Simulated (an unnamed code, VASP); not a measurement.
## Two plane-wave programs on Zr2TiC3

```
Zr Ti C
1.0
     3.25345    0.00000    0.00000
    -1.62673    2.81757    0.00000
     0.00000    0.00000    7.92590
Zr Ti C
2 1 3
Direct
  0.66667 0.33333 0.17360
  0.33333 0.66667 0.82640
  0.00000 0.00000 0.50000
  0.66667 0.33333 0.65314
  0.00000 0.00000 0.00000
  0.33333 0.66667 0.34686
```

Alike in both runs: functional PBE; k mesh 12 × 12 × 6; occupations gaussian, width 0.1 eV; no spin polarisation.

The unnamed code relaxed the structure, and its values are those at the end. VASP's run is a single point on that final structure, the one shown.

|  | VASP | unnamed code |
| --- | --- | --- |
| version | VASP 6.6.1 | unnamed code |
| potentials or method | VASP PAW PBE potentials, release 64 (Zr_sv, Ti_sv, C) | scalar-relativistic, plane waves, PAW |
| plane-wave cutoff (eV) | 520 | 420 |
| valence electrons in the cell | 48 | 48 |

The unnamed code gave:

```
gap on the k mesh at the Fermi level (eV) : none
pressure (GPa)                            : 0.0
rms of the force components (eV/Å)        : 0.004
```

Q: What did VASP give for the same quantities?

A: gap on the k mesh at the Fermi level (eV): none; pressure (GPa): 0.3; rms of the force components (eV/Å): 0.004.

A gap of «none» marks a metal or a gap that the smearing closes.

Cost of the runs:

|  | unnamed code | VASP |
| --- | --- | --- |
| wall time | 24 s | not given |
| run on | 1 thread | 1 core |
| processor | Intel Xeon 6975P-C (Granite Rapids) | Intel Xeon Platinum 8375C (Ice Lake) |
| launch command | `dft run input.yaml --threads 1 --pin off --max-ram 2560MiB --backend cpu --events-out ev --progress --plain --runs-dir out` | `mpirun -np 1 vasp_std > vasp.out` |

Each run was timed once on a host shared with other jobs, which can slow it. The unnamed code's time covers its whole relaxation, of 4 steps. The unnamed code was a development build. These times show the scale of the cost.
